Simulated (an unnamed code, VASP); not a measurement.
# Two plane-wave programs on HfTi2Ge3

```
CELL_PARAMETERS angstrom
2.51566 -7.56051 0.00000
2.51566 7.56051 0.00000
0.00000 0.00000 2.98285
ATOMIC_POSITIONS crystal
Hf 0.00000 0.00000 0.50000
Ti 0.66616 0.33384 0.00000
Ti 0.33384 0.66616 0.00000
Ge 0.16413 0.83587 0.00000
Ge 0.83587 0.16413 0.00000
Ge 0.50000 0.50000 0.00000
```

Change from the starting cell: species swapped into the SrCu2O3 type (Cmmm, No. 65).

Alike in both runs: functional PBE; k mesh 4 × 4 × 4; occupations gaussian, width 0.2 eV; no spin polarisation.

The unnamed code relaxed the structure, and its values are those at the end. VASP's run is a single point on that final structure, the one shown.

|  | VASP | unnamed code |
| --- | --- | --- |
| version | VASP 6.6.1 | unnamed code |
| potentials or method | VASP PAW PBE potentials, release 64 (Hf_pv, Ti_sv, Ge_d), cutoff 500 eV | scalar-relativistic, plane waves, PAW |
| valence electrons in the cell | 76 | 92 |

|  | VASP | unnamed code | unnamed code less VASP |
| --- | --- | --- | --- |
| gap on the k mesh at the Fermi level (eV) | none | none | - |
| pressure (GPa) | -0.2 | 0.0 | +0.15 |
| rms of the force components (eV/Å) | 0.003 | 0.003 | +0.0003 |

A gap of «none» marks a metal or a gap that the smearing closes. VASP's potentials hold 76 valence electrons a cell and the unnamed code's 92, so a difference there can come from the potentials and not from the codes.

The k mesh is coarse, so the values compare programs but aren't converged. Spin-orbit coupling is off throughout.

Cost of the runs:

|  | unnamed code | VASP |
| --- | --- | --- |
| wall time | 130 s | not given |
| run on | 1 thread | 1 core |
| processor | Intel Xeon Platinum 8375C (Ice Lake) | Intel Xeon 6975P-C (Granite Rapids) |
| launch command | `dft run input.yaml --threads 1 --pin off --max-ram 2560MiB --backend cpu --events-out ev --progress --plain --runs-dir out` | `mpirun -np 1 vasp_std > vasp.out` |

Each run was timed once on a host shared with other jobs, which can slow it. The unnamed code's time covers its whole relaxation, of 13 steps. The unnamed code was a development build. These times show the scale of the cost.
